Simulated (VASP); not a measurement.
Ta2SiN2, 5 atoms in the cell. The structure is trigonal, space group P-3m1 (No. 164). The conventional cell has a = 3.464 Å, b = 3.464 Å, c = 6.513 Å, α = 90.00°, β = 90.00°, γ = 120.00°. Within 2.8 Å of Ta (site symmetry 3m) lie 4 N at 2.07 to 2.20 Å and 3 Si at 2.75 Å. Within 3.6 Å of Si (site symmetry -3m) lie 6 Ta at 2.75 Å and 6 N at 3.14 Å and 6 Si at 3.46 Å. N (site symmetry 3m) has 4 Ta at 2.07 to 2.20 Å and 3 N at 2.61 Å within 2.7 Å. 

- Program: VASP 6.6.1
- Task: single point
- Functional: PBE
- Potentials or basis: VASP PAW PBE potentials, release 64 (Ta_pv, Si, N)
- Cutoff: 600 eV
- k mesh: 4 × 4 × 2
- Occupations: gaussian, width 0.15 eV
- Spin: no spin polarisation
- Dipole correction: no
- Further INCAR settings: ALGO = Normal; EDIFF = 1e-06; NBANDS = 26

Potentials or basis: VASP PAW PBE potentials, release 64 (Ta_pv, Si, N).

Launch:

```sh
$ cat potpaw_PBE.64/Ta_pv/POTCAR potpaw_PBE.64/Si/POTCAR potpaw_PBE.64/N/POTCAR > POTCAR
$ mpirun -np 1 vasp_std > vasp.out
```

Hardware: 1 thread of Intel Xeon 8481C, on a shared host.

Q: Estimate the wall time of this run.

A: It took 14 s on 1 thread of Intel Xeon 8481C, on a shared host, peak memory 0.2 GiB. Counts: scf iterations 13, k points 8.
